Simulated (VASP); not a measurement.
Wanted: the native input for a VASP 6.6.1 run.

| Item | Value |
| --- | --- |
| Task | single point |
| Functional | PBE |
| Potentials or basis | VASP PAW PBE potentials, release 64 (Cs_sv, Cl) |
| Cutoff | 500 eV |
| k mesh | 6 × 6 × 6 |
| Occupations | fermi-dirac, width 0.02 eV |
| Spin | no spin polarisation |
| Dipole correction | no |
| Further INCAR settings | ALGO = Normal; EDIFF = 1e-06; NBANDS = 15 |

The structure of CsCl lies in POSCAR:

```
CsCl
1.0
    0.0000000000      3.6173142679      3.5020953315
    3.6173142679      0.0000000000      3.5020953315
    3.6173142679      3.6173142679      0.0000000000
Cs Cl
1 1
Direct
    0.0000000000      0.0000000000      0.0000000000
    0.5000000000      0.5000000000      0.5000000000
```

This cell differs from its parent crystal: biaxial xy strain +3.3%.

The input as run:

INCAR

```
PREC = Accurate
ENCUT = 500
EDIFF = 1E-6
ISMEAR = -1
SIGMA = 0.02
LREAL = F
LASPH = T
NELM = 120
ALGO = Normal
ISIF = 2
LWAVE = F
LCHARG = T
GGA = PE
LELF = T
LVHAR = T
NBANDS = 15
GGA_COMPAT = F
```

KPOINTS

```
Automatic mesh
0
Gamma
  6 6 6
```

Potentials or basis: VASP PAW PBE potentials, release 64 (Cs_sv, Cl).

Run with:

```sh
$ cat potpaw_PBE.64/Cs_sv/POTCAR potpaw_PBE.64/Cl/POTCAR > POTCAR
$ mpirun -np 1 vasp_std > vasp.out
```

It gave:

The pressure is -0.3 GPa. The band gap on the k mesh is 4.70 eV.

Caveat: the cell differs from its parent crystal (biaxial xy strain +3.3%); spin-orbit coupling is left out, which moves the levels of the heavy elements.

Wall time 33 s on 1 thread of Intel(R) Xeon(R) Platinum 8259CL CPU @ 2.50GHz (Skylake/Cascade Lake), on a shared host, peak memory 0.25 GiB.
